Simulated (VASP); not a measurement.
# In5Bi7Te5Se7 (P1) in VASP: a series of runs

In5Bi7Te5Se7 is run at these levels: PBE; tasks: single point.

Everything below comes from runs of VASP 6.6.1. Logs are shortened: lines on timing, memory, paths and dates and some standing lists are left out, and cuts for length are marked.

### 1 The cell of the first run

The typed cell holds 24 atoms: a = 8.966 Å, b = 8.994 Å, c = 10.843 Å, α = 90.00°, β = 89.91°, γ = 120.10°.

### 2 Single point, PBE

INCAR reads:

```
PREC = Accurate
ENCUT = 520
EDIFF = 1E-7
ISMEAR = 0
SIGMA = 0.1
LREAL = Auto
LASPH = True
NELM = 60
ALGO = Fast
ISIF = 2
LWAVE = False
LCHARG = False
GGA = PE
ISYM = 0
NBANDS = 139
```

KPOINTS reads:

```
Automatic mesh
0
Gamma
  3 3 2
```

POSCAR reads:

```
In5Bi7Te5Se7
1.0
   -6.3368158839     -6.3428089988     -0.0174801190
   -0.0004175160      6.3595664515      6.3594681570
   -6.2676525834      6.2561668511     -6.2575881785
Se In Te Bi
7 5 5 7
Direct
    0.4993065756      0.4992470063      0.4761178401
    0.9899822114      0.4735063957      0.4842009293
    0.3368998769      0.6693071134      0.1731545133
    0.1715519249      0.8353792722      0.8649520552
    0.9888366437      0.0138066157      0.4848068387
    0.3386159024      0.1656311333      0.1720125022
    0.8330996132      0.1664150893      0.1692882156
    0.3184076834      0.1603381861      0.6588592857
    0.4887295248      0.4937215611      0.0193810529
    0.8430327875      0.6710734608      0.6510184216
    0.3179828618      0.6565192695      0.6588346613
    0.1682329175      0.8335222596      0.3312693500
    0.1695696363      0.3340198089      0.8369488442
    0.6733154526      0.3283056314      0.8391199577
    0.8348420893      0.6664813488      0.1680267729
    0.6735918149      0.8431446811      0.8388416991
    0.5040742307      0.0012435332      0.5015731517
    0.4947652018      0.9970012783      0.0096719706
    0.0085763278      0.0028206910      0.0014492386
    0.8394792345      0.1686754320      0.6618351779
    0.6628582776      0.3282029736      0.3344969786
    0.1628980753      0.3312818625      0.3390800522
    0.0085508765      0.5036304794      1.0019329537
    0.6623935535      0.8315938639      0.3352451205
```

Potentials or basis: VASP PAW PBE potentials, release 64 (Se, In_d, Te, Bi_d).

Launch:

```
$ cat potpaw_PBE.64/Se/POTCAR potpaw_PBE.64/In_d/POTCAR potpaw_PBE.64/Te/POTCAR potpaw_PBE.64/Bi_d/POTCAR > POTCAR
$ mpirun -np 1 vasp_std > vasp.out
```

OUTCAR:

```text
PREC = Accurate
   ENCUT = 520
   EDIFF = 1E-7
   ISMEAR = 0
   LREAL = Auto
   LASPH = True
   NELM = 60
   ISIF = 2
   GGA = PE
   ISYM = 0

 ion  position               nearest neighbor table
   1  0.499  0.499  0.476-  24 3.00  22 3.00  21 3.02  10 3.27  11 3.30   8 3.30
   2  0.990  0.474  0.484-  22 2.92  21 3.02  20 3.05  11 3.18  10 3.24  12 3.25
   3  0.337  0.669  0.173-   9 3.05  24 3.08  12 3.10  18 3.10  23 3.15  22 3.19
   4  0.172  0.835  0.865-  18 2.96  19 2.97  23 2.98   8 3.38  11 3.38
   5  0.989  0.014  0.485-  22 2.93  24 3.01  20 3.05   8 3.18  10 3.23  12 3.26
   6  0.339  0.166  0.172-   9 3.04  21 3.07  18 3.08  12 3.11  19 3.16  22 3.21
   7  0.833  0.166  0.169-  21 3.14  18 3.15  22 3.15  24 3.17  23 3.19  19 3.20
   8  0.318  0.160  0.659-  13 3.17  17 3.18   5 3.18   1 3.30   4 3.38  14 3.38
   9  0.489  0.494  0.019-   6 3.04   3 3.05  15 3.13  13 3.17  16 3.35  14 3.35
  10  0.843  0.671  0.651-   5 3.23   2 3.24   1 3.27  16 3.35  14 3.36
  11  0.318  0.657  0.659-  13 3.17   2 3.18  17 3.18   1 3.30   4 3.38  16 3.38
  12  0.168  0.834  0.331-   3 3.10   6 3.11  15 3.14  17 3.20   2 3.25   5 3.26
  13  0.170  0.334  0.837-  23 3.13  19 3.13   8 3.17  11 3.17   9 3.17  20 3.19
  14  0.673  0.328  0.839-  23 3.15  18 3.17  20 3.18   9 3.35  10 3.36   8 3.38
  15  0.835  0.666  0.168-   9 3.13  12 3.14  23 3.18  19 3.18  24 3.19  21 3.19
  16  0.674  0.843  0.839-  19 3.14  20 3.18  18 3.18  10 3.35   9 3.35  11 3.38
  17  0.504  0.001  0.502-  21 3.12  24 3.12  20 3.13  11 3.18   8 3.18  12 3.20
  18  0.495  0.997  0.010-   4 2.96   6 3.08   3 3.10   7 3.15  14 3.17  16 3.18
  19  0.009  0.003  0.001-   4 2.97  13 3.13  16 3.14   6 3.16  15 3.18   7 3.20
  20  0.839  0.169  0.662-   5 3.05   2 3.05  17 3.13  16 3.18  14 3.18  13 3.19
  21  0.663  0.328  0.334-   2 3.02   1 3.02   6 3.07  17 3.12   7 3.14  15 3.19
  22  0.163  0.331  0.339-   2 2.92   5 2.93   1 3.00   7 3.15   3 3.19   6 3.21
  23  0.009  0.504  0.002-   4 2.98  13 3.13  14 3.15   3 3.15  15 3.18   7 3.19
  24  0.662  0.832  0.335-   1 3.00   5 3.01   3 3.08  17 3.12   7 3.17  15 3.19

IMPORTANT INFORMATION: All symmetrisations will be switched off!
NOSYMM: (Re-)initialisation of all symmetry stuff for point group C_1.

----------------------------------------------------------------------------------------

                                     Primitive cell

  volume of cell :     756.4304

  direct lattice vectors                    reciprocal lattice vectors
    -6.336815884 -6.342808999 -0.017480119    -0.105206557 -0.052696914  0.052690821
    -0.000417516  6.359566452  6.359468157    -0.052615605  0.052276618  0.104964974
    -6.267652583  6.256166851 -6.257588178    -0.053178355  0.053274940 -0.053279255

  length of vectors
     8.965866779  8.993715632 10.843454357     0.128925199  0.128525843  0.092221666

  position of ions in fractional coordinates (direct lattice)
     0.499306576  0.499247006  0.476117840
     0.989982211  0.473506396  0.484200929
     0.336899877  0.669307113  0.173154513
     0.171551925  0.835379272  0.864952055
     0.988836644  0.013806616  0.484806839
     0.338615902  0.165631133  0.172012502
[... 16 lines left out ...]
     0.008550877  0.503630479  0.001932954
     0.662393554  0.831593864  0.335245120

  ion indices of the primitive-cell ions
   primitive index   ion index
                 1           1
                 2           2
                 3           3
                 4           4
                 5           5
                 6           6
[... 16 lines left out ...]
                23          23
                24          24

----------------------------------------------------------------------------------------

 KPOINTS: Automatic mesh

Automatic generation of k-mesh.
 Grid dimensions read from file:
 generate k-points for:    3    3    2

 Generating k-lattice:

  Cartesian coordinates                     Fractional coordinates (reciprocal lattice)
    -0.035068852 -0.017565638  0.017563607     0.333333333  0.000000000 -0.000000000
    -0.017538535  0.017425539  0.034988325    -0.000000000  0.333333333 -0.000000000
    -0.026589177  0.026637470 -0.026639627     0.000000000  0.000000000  0.500000000

  Length of vectors
     0.042975066  0.042841948  0.046110833

  Shift w.r.t. Gamma in fractional coordinates (k-lattice)
     0.000000000  0.000000000  0.000000000

 -----------------------------------------------------------------------------
|                                                                             |
|           W    W    AA    RRRRR   N    N  II  N    N   GGGG   !!!           |
|           W    W   A  A   R    R  NN   N  II  NN   N  G    G  !!!           |
[... 12 lines left out ...]
|                                                                             |
 -----------------------------------------------------------------------------

 Subroutine IBZKPT returns following result:
 ===========================================

 Found     10 irreducible k-points:

 Following reciprocal coordinates:
            Coordinates               Weight
  0.000000  0.000000  0.000000      1.000000
  0.333333  0.000000 -0.000000      2.000000
 -0.000000  0.333333  0.000000      2.000000
  0.333333  0.333333 -0.000000      2.000000
 -0.333333  0.333333  0.000000      2.000000
 -0.000000 -0.000000  0.500000      1.000000
  0.333333  0.000000  0.500000      2.000000
  0.000000  0.333333  0.500000      2.000000
  0.333333  0.333333  0.500000      2.000000
 -0.333333  0.333333  0.500000      2.000000
   k-points           NKPTS =     10   k-points in BZ     NKDIM =     10   number of bands    NBANDS=    139
   number of dos      NEDOS =    301   number of ions     NIONS =     24
   total plane-waves  NPLWV = 411600
   dimension x,y,z NGX =    70 NGY =   70 NGZ =   84
   dimension x,y,z NGXF=   140 NGYF=  140 NGZF=  168
   ions per type =               7   5   5   7
   NGX,Y,Z   is equivalent  to a cutoff of  12.98, 12.94, 12.88 a.u.
   NGXF,Y,Z  is equivalent  to a cutoff of  25.96, 25.88, 25.76 a.u.
 SYSTEM =  unknown system
   PREC   = accura    normal or accurate (medium, high low for compatibility)
   ISTART =      0    job   : 0-new  1-cont  2-samecut
   ICHARG =      2    charge: 1-file 2-atom 10-const
   ISPIN  =      1    spin polarized calculation?
   LNONCOLLINEAR =      F non collinear calculations
   LSORBIT =      F    spin-orbit coupling
   LASPH  =      T    aspherical Exc in radial PAW
   ENCUT  =  520.0 eV  38.22 Ry    6.18 a.u.  16.67 16.72 20.16*2*pi/ulx,y,z
   NELM   =     60;   NELMIN=  2; NELMDL= -5     # of ELM steps
   EDIFF  = 0.1E-06   stopping-criterion for ELM
   LREAL  =      T    real-space projection
   EDIFFG = 0.1E-05   stopping-criterion for IOM
   NSW    =      0    number of steps for IOM
   IBRION =     -1    ionic relax: 0-MD 1-quasi-New 2-CG
   NFREE  =      0    steps in history (QN), initial steepest desc. (CG)
   ISIF   =      2    stress and relaxation
   ISYM   =      0    0-nonsym 1-usesym 2-fastsym
   POTIM  = 0.5000    time-step for ionic-motion
   TEBEG  =    0.0;   TEEND  =   0.0 temperature during run
   PSTRESS=    0.0 pullay stress
   NELECT =     242.0000    total number of electrons
   NUPDOWN=      -1.0000    fix difference up-down
   EMIN   =  10.00;   EMAX   =-10.00  energy-range for DOS
   EFERMI =   0.00;   METHOD = LEGACY
   ISMEAR =     0;   SIGMA  =   0.10  broadening in eV -4-tet -1-fermi 0-gaus
   EFERMI_NEDOS =   21; number of points for ismear=-14 and -15
   IALGO  =     68    algorithm
   IMIX   =      4    mixing-type and parameters
     AMIX     =   0.40;   BMIX     =  1.00
     AMIX_MAG =   1.60;   BMIX_MAG =  1.00
  volume/ion in A,a.u.               =      31.52       212.69
  Fermi-wavevector in a.u.,A,eV,Ry     =   1.119671  2.115871 17.057112  1.253662
  Thomas-Fermi vector in A             =   2.256311
   LORBIT       =      0    0 simple, 1 ext, 2 COOP (PROOUT), +10 PAW based schemes
   GGA     = PE    functional components
   LHFCALC =     F    Hartree Fock is set to
   AEXX    =    0.0000 exact exchange contribution
   IVDW    =     0    specifies the selected vdW correction
   LEPSILON=     F    determine dielectric tensor
   LRPA    =     F    only Hartree local field effects (RPA)
 non-spin polarized calculation
 RMM-DIIS sequential band-by-band and
 Gauss-broadening in eV      SIGMA  =   0.10
  energy-cutoff  :      520.00
  volume of cell :      756.43
 maximum number of plane-waves:     20404
 NGX is ok and might be reduce to    70

 number of electron     242.0000012 magnetization

 Free energy of the ion-electron system (eV)
  ---------------------------------------------------
  ext. energy  EPLUGINS =         0.00000000
  ---------------------------------------------------
  free energy    TOTEN  =       -86.76545038 eV

  energy without entropy =      -86.73227205  energy(sigma->0) =      -86.74886121

 E-fermi :   5.8183     XC(G=0):  -9.2777

 val. band max:        5.7829400086   @ k =   0.0000   0.0000   0.0000
 cond. band min:       5.8313772616   @ k =   0.3333   0.0000  -0.0000
 fundamental gap:      0.0484372530
 Fermi energy:         5.8183058350

 k-point     1 :       0.0000    0.0000    0.0000
  band No.  band energies     occupation
      1     -18.0388      2.00000
      2     -18.0345      2.00000
      3     -18.0186      2.00000
      4     -18.0184      2.00000
      5     -18.0169      2.00000
      6     -18.0091      2.00000
[... 1349 lines left out ...]
    132       7.2577      0.00000
    133       7.3266      0.00000
 [bands above 133 left out]

------------------------ aborting loop because EDIFF is reached ----------------------------------------

  FORCE on cell =-STRESS in cart. coord.  units (eV):
  Direction    XX          YY          ZZ          XY          YZ          ZX
  --------------------------------------------------------------------------------------
  -------------------------------------------------------------------------------------
  Total       -0.0009436      0.0917394     -0.0258520     -0.0226512     -0.0429071     -0.0121146
  in kB       -0.0019987      0.1943111     -0.0547565     -0.0479770     -0.0908804     -0.0256596
  external PRESSURE =       0.0458520 kB  Pullay stress =       0.0000000 kB

 VOLUME and BASIS-vectors are now :
 -----------------------------------------------------------------------------
  energy-cutoff  :      520.00
  volume of cell :      756.43
      direct lattice vectors                 reciprocal lattice vectors
    -6.336815884 -6.342808999 -0.017480119    -0.105206557 -0.052696914  0.052690821
    -0.000417516  6.359566452  6.359468157    -0.052615605  0.052276618  0.104964974
    -6.267652583  6.256166851 -6.257588178    -0.053178355  0.053274940 -0.053279255

 POSITION                                       TOTAL-FORCE (eV/Angst)
 -----------------------------------------------------------------------------------
     -6.14836      2.98666      0.18687         0.014791     -0.009775     -0.013130
     -9.30834     -0.23873     -0.03599        -0.012708      0.003987     -0.011278
     -3.22042      3.20290      3.16702         0.000567     -0.009685     -0.001562
     -6.50866      9.63581     -0.10294        -0.002935     -0.009199      0.003294
     -9.30468     -3.15117     -2.96320        -0.015447     -0.000501      0.004694
     -3.22393     -0.01829     -0.02898        -0.002183      0.005800      0.000760
[... 16 lines left out ...]
     -0.06651      3.16073      3.19058        -0.002642      0.003040      0.001172
     -6.29901      3.18449      3.17909        -0.014673     -0.003412     -0.000900
 -----------------------------------------------------------------------------------
    total drift:                                0.001423     -0.006896     -0.002744

  FREE ENERGIE OF THE ION-ELECTRON SYSTEM (eV)
  ---------------------------------------------------
  free  energy   TOTEN  =       -86.7654503764 eV

  energy  without entropy=      -86.7322720517  energy(sigma->0) =      -86.74886121
```

Wall time 86 min (1 thread of Oxide Virtual Turin-like, shared host); peak memory 1.3 GiB.

Results:

```yaml
Free_energy: -86.7655 eV
Pressure: 0.0 GPa
Largest_force: 0.022 eV/Å
Band_gap_on_the_k_mesh: zero (bands 121 and 122 overlap by 0.69 eV)
```

Forces on the atoms (eV/Å):
```
Se   0.015 -0.010 -0.013
Se  -0.013  0.004 -0.011
Se   0.001 -0.010 -0.002
Se  -0.003 -0.009  0.003
Se  -0.015 -0.001  0.005
Se  -0.002  0.006  0.001
Se   0.007 -0.012  0.008
In  -0.001 -0.001 -0.007
In   0.002 -0.004  0.013
In  -0.001  0.001  0.003
In   0.001 -0.002 -0.004
In   0.013  0.010  0.001
Te   0.001  0.001  0.003
Te  -0.002 -0.007  0.011
Te   0.013  0.010  0.003
Te   0.001 -0.018  0.000
Te  -0.002  0.007 -0.009
Bi   0.005  0.017 -0.010
Bi   0.001  0.001  0.002
Bi   0.007  0.002 -0.007
Bi  -0.010  0.020  0.004
Bi   0.001 -0.004  0.006
Bi  -0.003  0.003  0.001
Bi  -0.015 -0.003 -0.001
```

Caveat: spin-orbit coupling is left out, which moves the levels of the heavy elements.

### 3 Single point, PBE

This run uses another cell than the first one, of 31.98 Å³/atom.

INCAR reads:

```
  PREC = Accurate
  ENCUT = 520
  EDIFF = 1E-7
  ISMEAR = 0
  SIGMA = 0.1
  LREAL = Auto
  LASPH = True
  NELM = 100
  ALGO = Fast
  ISIF = 2
  LWAVE = False
  LCHARG = True
  GGA = PE
  LELF = True
  LVHAR = True
  NBANDS = 139
  ISYM = 0
```

KPOINTS is that of step 2.

POSCAR reads:

```
In5Bi7Te5Se7
1.0
   -6.3693583785     -6.4452336397     -0.0496355876
    0.0496964004      6.4451349817      6.3693696534
   -6.2823476524      6.3067567348     -6.2825174190
Se In Te Bi
7 5 5 7
Direct
    0.1733168828      0.3561324258      0.8591289206
    1.0000620624      0.5022730111      0.4777806494
    0.3340688624      0.6654814457      0.1701562154
    0.8232581977      0.6622576743      0.1845937615
    0.6433960881      0.8260552636      0.8591088768
    0.4972954208     -0.0004803397      0.4776995027
    0.3372258722      0.1762685863      0.1845808834
    0.9969863379      0.0024821747      0.0063383295
    0.8281873288      0.1715662541      0.6552881608
    0.3473608469      0.1493809598      0.6517451481
    0.8501022150      0.6522619365      0.6517783510
    0.3300491039      0.6692702651      0.6694728594
    0.6641339589      0.3353798602      0.8509531347
    0.4994292044      0.5000994441      0.5021538838
    0.1614804873      0.8380726002      0.8385131641
    1.0007010132     -0.0011312093      0.4885255801
    0.8282779649      0.1712447735      0.1724240648
    0.4977543019      0.9861844494     -0.0060594317
    0.6640490774      0.3354562873      0.3298252775
    0.1756297089      0.3376202207      0.3314177228
    0.4885430362      0.5110125281      0.9981390023
    0.0132939719      0.5018087295     -0.0060206714
    0.6619183205      0.8239280567      0.3314595434
    0.1690660004      0.8305390233      0.3263440766
```

Potentials or basis: VASP PAW PBE potentials, release 64 (Se, In_d, Te, Bi_d).

Launch:

```
$ cat potpaw_PBE.64/Se/POTCAR potpaw_PBE.64/In_d/POTCAR potpaw_PBE.64/Te/POTCAR potpaw_PBE.64/Bi_d/POTCAR > POTCAR
$ mpirun -np 1 vasp_std > vasp.out
```

It took 1.8 h on 1 thread of Oxide Virtual Turin-like, shared host; peak memory 1.2 GiB.

Results (log left out):

```
Free energy            : -86.7107 eV
Pressure               : 0.0 GPa
Largest force          : 0.046 eV/Å
Band gap on the k mesh : zero (bands 121 and 122 overlap by 0.58 eV)
```

Forces on the atoms (eV/Å):
```
Se   0.013 -0.023  0.000
Se  -0.022  0.002  0.007
Se  -0.001  0.018 -0.003
Se  -0.010  0.005  0.029
Se  -0.001 -0.021  0.017
Se   0.009 -0.001 -0.025
Se   0.026  0.003 -0.010
In   0.000  0.001 -0.005
In  -0.019 -0.005 -0.014
In   0.000  0.005 -0.009
In  -0.011  0.004 -0.001
In   0.001  0.001 -0.005
Te   0.013  0.017  0.017
Te   0.012 -0.001  0.010
Te  -0.010 -0.001 -0.010
Te   0.002 -0.013  0.002
Te  -0.007  0.002 -0.009
Bi   0.018  0.022  0.004
Bi   0.006  0.002  0.010
Bi  -0.009 -0.027 -0.012
Bi  -0.019 -0.037 -0.018
Bi   0.013  0.030  0.019
Bi  -0.013 -0.025 -0.006
Bi   0.010  0.043  0.012
```

Levels at points of the mesh, in eV from the Fermi level:
| k point | band 119 | band 120 | band 121 | band 122 | band 123 | band 124 |
| --- | --- | --- | --- | --- | --- | --- |
| (0.00, 0.00, 0.00) | -1.44 | -1.06 | 0.04 | 0.14 | 0.26 | 0.44 |
| (0.00, 0.00, 0.50) | -0.86 | -0.58 | -0.54 | -0.44 | -0.33 | -0.16 |

Caveat: spin-orbit coupling is left out, which moves the levels of the heavy elements.

The gap in the log of VASP goes by the Fermi energy; the results here count the filled bands.